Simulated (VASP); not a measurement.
# NaCl (Imm2) in VASP: single point with HSE06

Aim: the single point of NaCl with HSE06.

All numbers are computed with VASP 6.6.1; they aren't measurements. Logs are shortened: lines on timing, memory, paths and dates and some standing lists are left out, and cuts for length are marked.

## (1) The cell of the first run

Symmetry: Imm2, No. 44, orthorhombic system. The conventional cell has a = 4.342 Å, b = 4.390 Å, c = 6.175 Å, α = 90.00°, β = 90.00°, γ = 90.00°. Na (site symmetry mm2) has 4 Cl at 2.67 Å within 3.5 Å. Cl (site symmetry mm2) has 4 Na at 2.67 Å within 3.5 Å.

## (2) Single point, HSE06 (shear xy strain +1.1%)

POSCAR reads:

```
NaCl
1.0
    0.0171343639      3.0872727775      3.0872727775
    3.0872727775      0.0171343639      3.0872727775
    3.1044071414      3.1044071414      0.0000000000
Na Cl
1 1
Direct
    0.0012483145      0.0012483145     -0.0012483145
    0.2487516855      0.2487516855      0.2512483145
```

INCAR.step1 reads:

```
SYSTEM = NaCl
  ALGO = Normal
  EDIFF = 1E-5
  ENCUT = 520
  GGA = PE
  ISIF = 2
  ISMEAR = 0
  KPAR = 2
  LASPH = .TRUE.
  LREAL = .FALSE.
  LWAVE = .TRUE.
  NBANDS = 14
  NELM = 60
  PREC = Accurate
  SIGMA = 0.01
```

INCAR.step2 reads:

```
SYSTEM = NaCl
  ALGO = Normal
  EDIFF = 1E-7
  ENCUT = 520
  GGA = PE
  HFSCREEN = 0.2079
  ISIF = 2
  ISMEAR = 0
  ISTART = 1
  KPAR = 2
  LASPH = .TRUE.
  LCHARG = .TRUE.
  LHFCALC = .TRUE.
  LREAL = .FALSE.
  LVHAR = .TRUE.
  LWAVE = .FALSE.
  NBANDS = 14
  NELM = 60
  PREC = Accurate
  PRECFOCK = Normal
  SIGMA = 0.01
```

KPOINTS reads:

```
k-points
0
G
  6 6 6
  0 0 0
```

Potentials or basis: VASP PAW PBE potentials, release 64 (Na_pv, Cl).

Command:

```bash
> cat potpaw_PBE.64/Na_pv/POTCAR potpaw_PBE.64/Cl/POTCAR > POTCAR
> cp INCAR.step1 INCAR
> mpirun -np 2 vasp_std > vasp.out
> cp INCAR.step2 INCAR
> mpirun -np 2 vasp_std > vasp.out
```

OUTCAR:

```text
SYSTEM = NaCl
   EDIFF = 1E-7
   ENCUT = 520
   GGA = PE
   HFSCREEN = 0.2079
   ISIF = 2
   ISMEAR = 0
   ISTART = 1
   LASPH = .TRUE.
   LHFCALC = .TRUE.
   LREAL = .FALSE.
   NELM = 60
   PREC = Accurate
   PRECFOCK = Normal

 ion  position               nearest neighbor table
   1  0.001  0.001  0.999-   2 2.67   2 2.67   2 2.67   2 2.67
   2  0.249  0.249  0.251-   1 2.67   1 2.67   1 2.67   1 2.67

  LATTYP: Found a body centered orthorhombic cell.
 ALAT       =     4.3418313829
 B/A-ratio  =     1.0111619488
 C/A-ratio  =     1.4221062521

  Lattice vectors:

 A1 = (   3.0872727775,   0.0171343639,  -3.0872727775)
 A2 = (  -3.0872727775,  -0.0171343639,  -3.0872727775)
 A3 = (   0.0171343639,   3.0872727775,   3.0872727775)

Analysis of symmetry for initial positions (statically):
=====================================================================
 Subroutine PRICEL returns:
 Original cell was already a primitive cell.

 Routine SETGRP: Setting up the symmetry group for a
 body centered orthorhombic supercell.

 Subroutine GETGRP returns: Found  4 space group operations
 (whereof  4 operations were pure point group operations)
 out of a pool of  8 trial point group operations.

The static configuration has the point symmetry C_2v.

Analysis of symmetry for dynamics (positions and initial velocities):
=====================================================================
 Subroutine PRICEL returns:
 Original cell was already a primitive cell.

 Routine SETGRP: Setting up the symmetry group for a
 body centered orthorhombic supercell.

 Subroutine GETGRP returns: Found  4 space group operations
 (whereof  4 operations were pure point group operations)
 out of a pool of  8 trial point group operations.

The dynamic configuration has the point symmetry C_2v.

 Subroutine INISYM returns: Found  4 space group operations
 (whereof  4 operations are pure point group operations),
 and found     1 'primitive' translations

----------------------------------------------------------------------------------------

                                     Primitive cell

  volume of cell :      58.8493

  direct lattice vectors                    reciprocal lattice vectors
     0.017134364  3.087272777  3.087272777    -0.162859107  0.162859107  0.161955239
     3.087272777  0.017134364  3.087272777     0.162859107 -0.162859107  0.161955239
     3.104407141  3.104407141  0.000000000     0.161061348  0.161061348 -0.161955239

  length of vectors
     4.366096654  4.366096654  4.390294682     0.281559366  0.281559366  0.279483479

  position of ions in fractional coordinates (direct lattice)
     0.001248315  0.001248315  0.998751685
     0.248751685  0.248751685  0.251248315

  ion indices of the primitive-cell ions
   primitive index   ion index
                 1           1
                 2           2

----------------------------------------------------------------------------------------

 KPOINTS: k-points

Automatic generation of k-mesh.
 Grid dimensions read from file:
 generate k-points for:    6    6    6

 Generating k-lattice:

  Cartesian coordinates                     Fractional coordinates (reciprocal lattice)
    -0.027143184  0.027143184  0.026992540     0.166666667  0.000000000  0.000000000
     0.027143184 -0.027143184  0.026992540     0.000000000  0.166666667  0.000000000
     0.026843558  0.026843558 -0.026992540    -0.000000000 -0.000000000  0.166666667

  Length of vectors
     0.046926561  0.046926561  0.046580580

  Shift w.r.t. Gamma in fractional coordinates (k-lattice)
     0.000000000  0.000000000  0.000000000

 Subroutine IBZKPT returns following result:
 ===========================================

 Found     46 irreducible k-points:

 Following reciprocal coordinates:
            Coordinates               Weight
  0.000000  0.000000  0.000000      1.000000
  0.166667  0.000000  0.000000      4.000000
  0.333333 -0.000000  0.000000      4.000000
  0.500000  0.000000  0.000000      2.000000
  0.166667  0.166667  0.000000      2.000000
  0.333333  0.166667  0.000000      4.000000
[... 16 lines left out ...]
 -0.166667  0.333333  0.166667      4.000000
  0.500000  0.500000  0.166667      4.000000
 [... further k-points ...]
   k-points           NKPTS =     46   k-points in BZ     NKDIM =    216   number of bands    NBANDS=     14
   number of dos      NEDOS =    301   number of ions     NIONS =      2
   total plane-waves  NPLWV =  36864
   dimension x,y,z NGX =    32 NGY =   32 NGZ =   36
   dimension x,y,z NGXF=    64 NGYF=   64 NGZF=   72
   ions per type =               1   1
   NGX,Y,Z   is equivalent  to a cutoff of  12.18, 12.18, 13.63 a.u.
   NGXF,Y,Z  is equivalent  to a cutoff of  24.37, 24.37, 27.26 a.u.
 SYSTEM =  NaCl
   PREC   = accura    normal or accurate (medium, high low for compatibility)
   ISTART =      1    job   : 0-new  1-cont  2-samecut
   ICHARG =      0    charge: 1-file 2-atom 10-const
   ISPIN  =      1    spin polarized calculation?
   LNONCOLLINEAR =      F non collinear calculations
   LSORBIT =      F    spin-orbit coupling
   LASPH  =      T    aspherical Exc in radial PAW
   ENCUT  =  520.0 eV  38.22 Ry    6.18 a.u.   8.12  8.12  8.16*2*pi/ulx,y,z
   NELM   =     60;   NELMIN=  2; NELMDL=  0     # of ELM steps
   EDIFF  = 0.1E-06   stopping-criterion for ELM
   LREAL  =      F    real-space projection
   EDIFFG = 0.1E-05   stopping-criterion for IOM
   NSW    =      0    number of steps for IOM
   IBRION =     -1    ionic relax: 0-MD 1-quasi-New 2-CG
   NFREE  =      0    steps in history (QN), initial steepest desc. (CG)
   ISIF   =      2    stress and relaxation
   ISYM   =      3    0-nonsym 1-usesym 2-fastsym
   POTIM  = 0.5000    time-step for ionic-motion
   TEBEG  =    0.0;   TEEND  =   0.0 temperature during run
   PSTRESS=    0.0 pullay stress
   NELECT =      14.0000    total number of electrons
   NUPDOWN=      -1.0000    fix difference up-down
   EMIN   =  10.00;   EMAX   =-10.00  energy-range for DOS
   EFERMI =   0.00;   METHOD = LEGACY
   ISMEAR =     0;   SIGMA  =   0.01  broadening in eV -4-tet -1-fermi 0-gaus
   EFERMI_NEDOS =   21; number of points for ismear=-14 and -15
   IALGO  =     38    algorithm
   IMIX   =      1    mixing-type and parameters
     AMIX     =   0.40;   BMIX     =  1.00
     AMIX_MAG =   1.60;   BMIX_MAG =  1.00
  volume/ion in A,a.u.               =      29.42       198.57
  Fermi-wavevector in a.u.,A,eV,Ry     =   1.014387  1.916913 14.000134  1.028981
  Thomas-Fermi vector in A             =   2.147611
   LORBIT       =      0    0 simple, 1 ext, 2 COOP (PROOUT), +10 PAW based schemes
   GGA     = PE    functional components
   LHFCALC =     T    Hartree Fock is set to
   PRECFOCK=normal    Normal, Fast or Accurate (Low or Medium for compatibility)
   ENCUT4O =  -1.0   cutoff for four orbital integrals eV
   NKREDX  =     1    reduce k-point grid by
   NKREDY  =     1    reduce k-point grid by
   NKREDZ  =     1    reduce k-point grid by
   AEXX    =    0.2500 exact exchange contribution
   HFSCREEN=    0.2079 screening length (either q_TF or 0.3 A-1)
   HFSCREENC=   0.2079 screening length for correlation (either q_TF or 0.3 A-1)
   ENCUTFOCK=  -1.0 apply spherical cutoff to Coloumb kernel
   IVDW    =     0    specifies the selected vdW correction
   LEPSILON=     F    determine dielectric tensor
   LRPA    =     F    only Hartree local field effects (RPA)
 non-spin polarized calculation
 Gauss-broadening in eV      SIGMA  =   0.01
  energy-cutoff  :      520.00
  volume of cell :       58.85
 maximum number of plane-waves:      1600
  NGX = 28; NGY = 28; NGZ = 28

 number of electron      14.0000000 magnetization

 Free energy of the ion-electron system (eV)
  ---------------------------------------------------
  ext. energy  EPLUGINS =         0.00000000
  ---------------------------------------------------
  free energy    TOTEN  =        -7.72599468 eV

  energy without entropy =       -7.72599468  energy(sigma->0) =       -7.72599468

 E-fermi :  -3.3356     XC(G=0):  -5.7522

 val. band max:       -3.3900415946   @ k =   0.0000   0.0000   0.0000
 cond. band min:       2.8337346761   @ k =   0.0000   0.0000   0.0000
 fundamental gap:      6.2237762708
 Fermi energy:        -3.3356176899

 k-point     1 :       0.0000    0.0000    0.0000
  band No.  band energies     occupation
      1     -26.0419      2.00000
      2     -26.0414      2.00000
      3     -26.0409      2.00000
      4     -16.6683      2.00000
      5      -3.4184      2.00000
      6      -3.4046      2.00000
      7      -3.3900      2.00000
      8       2.8337      0.00000
      9       9.2669      0.00000
     10       9.3334      0.00000
     11       9.3999      0.00000
     12      11.1937      0.00000
     13      11.1945      0.00000
     14      13.4599      0.00000

 k-point     2 :       0.1667    0.0000    0.0000
  band No.  band energies     occupation
      1     -26.0453      2.00000
      2     -26.0420      2.00000
      3     -26.0413      2.00000
      4     -16.6293      2.00000
      5      -3.7217      2.00000
      6      -3.4442      2.00000
      7      -3.4274      2.00000
      8       3.4538      0.00000
      9       8.6907      0.00000
     10       9.3831      0.00000
     11       9.4674      0.00000
     12      10.6759      0.00000
     13      10.7084      0.00000
     14      12.4439      0.00000

 k-point     3 :       0.3333   -0.0000    0.0000
  band No.  band energies     occupation
      1     -26.0524      2.00000
      2     -26.0428      2.00000
      3     -26.0421      2.00000
      4     -16.5501      2.00000
      5      -4.2707      2.00000
      6      -3.4946      2.00000
      7      -3.4816      2.00000
      8       4.7314      0.00000
      9       7.5830      0.00000
     10       8.9250      0.00000
     11       8.9916      0.00000
     12      11.5516      0.00000
     13      11.6295      0.00000
     14      11.9400      0.00000

 k-point     4 :       0.5000    0.0000    0.0000
  band No.  band energies     occupation
      1     -26.0559      2.00000
      2     -26.0433      2.00000
      3     -26.0425      2.00000
      4     -16.5099      2.00000
      5      -4.5100      2.00000
      6      -3.5193      2.00000
      7      -3.5081      2.00000
      8       5.5523      0.00000
      9       6.9052      0.00000
     10       8.6456      0.00000
     11       8.7127      0.00000
     12      12.3886      0.00000
     13      13.1669      0.00000
     14      13.2522      0.00000

 k-point     5 :       0.1667    0.1667    0.0000
  band No.  band energies     occupation
      1     -26.0452      2.00000
      2     -26.0429      2.00000
      3     -26.0419      2.00000
      4     -16.6171      2.00000
      5      -3.7300      2.00000
      6      -3.5041      2.00000
      7      -3.4725      2.00000
      8       3.6356      0.00000
      9       8.5334      0.00000
     10       9.3134      0.00000
     11       9.5754      0.00000
[... 276 lines left out ...]
 k-point    22 :      -0.3333    0.3333    0.1667
  band No.  band energies     occupation
      1     -26.0550      2.00000
      2     -26.0468      2.00000
      3     -26.0441      2.00000
      4     -16.4732      2.00000
      5      -4.2402      2.00000
      6      -3.9546      2.00000
      7      -3.6654      2.00000
      8       5.9782      0.00000
      9       6.9342      0.00000
     10       8.1042      0.00000
     11       9.3255      0.00000
     12      11.4950      0.00000
     13      12.4796      0.00000
     14      13.6929      0.00000

 k-point    23 :      -0.1667    0.3333    0.1667
  band No.  band energies     occupation
      1     -26.0539      2.00000
      2     -26.0457      2.00000
      3     -26.0435      2.00000
      4     -16.4988      2.00000
      5      -4.2417      2.00000
      6      -3.8091      2.00000
      7      -3.6097      2.00000
      8       5.4614      0.00000
      9       7.3476      0.00000
     10       7.8368      0.00000
     11       9.6290      0.00000
     12      10.9381      0.00000
     13      13.0701      0.00000
     14      13.8280      0.00000

 k-point    24 :       0.5000    0.5000    0.1667
  band No.  band energies     occupation
      1     -26.0551      2.00000
      2     -26.0453      2.00000
      3     -26.0452      2.00000
      4     -16.4752      2.00000
      5      -4.3214      2.00000
      6      -3.8368      2.00000
      7      -3.6557      2.00000
      8       5.2556      0.00000
      9       7.2047      0.00000
     10       8.2857      0.00000
     11      10.4149      0.00000
     12      10.7516      0.00000
     13      13.6149      0.00000
     14      13.7527      0.00000

 [... further k-points ...]

------------------------ aborting loop because EDIFF is reached ----------------------------------------

  FORCE on cell =-STRESS in cart. coord.  units (eV):
  Direction    XX          YY          ZZ          XY          YZ          ZX
  --------------------------------------------------------------------------------------
  -------------------------------------------------------------------------------------
  Total        0.1437527      0.1437527      0.1431267     -0.0244357      0.0000000      0.0000000
  in kB        3.9136767      3.9136767      3.8966337     -0.6652636      0.0000000      0.0000000
  external PRESSURE =       3.9079957 kB  Pullay stress =       0.0000000 kB

 VOLUME and BASIS-vectors are now :
 -----------------------------------------------------------------------------
  energy-cutoff  :      520.00
  volume of cell :       58.85
      direct lattice vectors                 reciprocal lattice vectors
     0.017134364  3.087272777  3.087272777    -0.162859107  0.162859107  0.161955239
     3.087272777  0.017134364  3.087272777     0.162859107 -0.162859107  0.161955239
     3.104407141  3.104407141  0.000000000     0.161061348  0.161061348 -0.161955239

 POSITION                                       TOTAL-FORCE (eV/Angst)
 -----------------------------------------------------------------------------------
      3.10441      3.10441      0.00771         0.000000      0.000000      0.000631
      1.55220      1.55220      1.53593        -0.000000     -0.000000     -0.000631
 -----------------------------------------------------------------------------------
    total drift:                               -0.000008     -0.000008      0.000104

  FREE ENERGIE OF THE ION-ELECTRON SYSTEM (eV)
  ---------------------------------------------------
  free  energy   TOTEN  =        -7.7259946829 eV

  energy  without entropy=       -7.7259946829  energy(sigma->0) =       -7.72599468
```

It took 85 min on 2 MPI ranks of Intel Xeon Platinum 8259CL at 2.50GHz (Skylake/Cascade Lake), shared host; peak memory 0.32 GiB.

Results:

- Free energy: -7.7260 eV
- Pressure: 0.4 GPa
- Band gap on the k mesh: 6.22 eV

Levels at points of the mesh, in eV from the valence-band top:
```
           k point  band 3  band 4  band 5  band 6  band 7  band 8  band 9  band 10  band 11  band 12
(0.00, 0.00, 0.00)  -22.65  -13.28   -0.03   -0.01    0.00    6.22   12.66    12.72    12.79    14.58
(0.50, 0.00, 0.00)  -22.65  -13.12   -1.12   -0.13   -0.12    8.94   10.30    12.04    12.10    15.78
(0.50, 0.50, 0.00)  -22.65  -13.07   -1.03   -0.36   -0.32    8.29   10.44    12.16    14.63    14.75
(0.00, 0.00, 0.50)  -22.65  -13.12   -1.13   -0.11   -0.10    8.94   10.25    12.09    12.15    15.81
(0.50, 0.00, 0.50)  -22.66  -13.07   -1.03   -0.34   -0.34    8.29   10.44    12.16    14.69    14.69
```

Caveat: the cell differs from its parent crystal (shear xy strain +1.1%); the structure was generated, so it needn't be the stable form of NaCl; the PAW data sets were made with another functional, which shifts forces and pressure a little.
